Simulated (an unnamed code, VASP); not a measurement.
Two plane-wave programs on Si3N4

```
Si N
1.0
     7.62407    0.00000    0.00000
    -3.81204    6.60264    0.00000
     0.00000    0.00000    2.91059
Si N
6 8
Cartesian
  5.1890 1.1484 0.7276
  1.6000 5.0680 2.1829
  4.0351 3.9196 0.7276
  -1.3769 5.4543 2.1829
  2.2121 1.5347 0.7276
  -0.2230 2.6830 2.1829
  -1.0320 2.1789 0.7276
  5.2211 0.1957 2.1829
  2.4411 4.6194 0.7276
  4.8441 4.4238 2.1829
  -1.4091 6.4070 0.7276
  1.3709 1.9832 2.1829
  3.8120 2.2009 0.7276
  0.0000 4.4018 2.1829
```

Alike in both runs: task relaxation of cell and atoms; functional PBEsol; k mesh 6 × 6 × 8; no spin polarisation.

|  | VASP | unnamed code |
| --- | --- | --- |
| version | VASP 6.6.1 | unnamed code |
| potentials or method | VASP PAW PBE potentials, release 64 (Si, N) | scalar-relativistic, plane waves, PAW |
| plane-wave cutoff (eV) | 600 | 420 |
| occupations | gaussian, width 0.01 eV | fixed |
| valence electrons in the cell | 64 | 64 |

|  | VASP | unnamed code | unnamed code less VASP |
| --- | --- | --- | --- |
| gap on the k mesh at the Fermi level, each at its own relaxed structure (eV) | 4.20 | 4.20 | +0.010 |
| relaxed volume (Å³/atom) | 10.47 | 10.47 | -0.004 |
| relaxed length of the cell vector where the two differ most in proportion (Å) | 7.626 | 7.625 | -0.0013 |

VASP's potentials were made for PBE, not for PBEsol.

How long it took:

|  | VASP | unnamed code |
| --- | --- | --- |
| wall time | not given | 47 s |
| run on | 1 core | 4 threads |
| processor | Intel Xeon 8259CL | AMD EPYC (Zen 3) |
| launch command | `mpirun -np 1 vasp_std > vasp.out` | `dft run input.yaml --threads 4 --pin off --max-ram 10240MiB --backend cpu --events-out ev --progress --plain --runs-dir out` |

Each run was timed once on a shared host, so it is rough. The unnamed code's time covers its whole relaxation, of 4 steps. The unnamed code was a development build. These times show the scale of the cost.
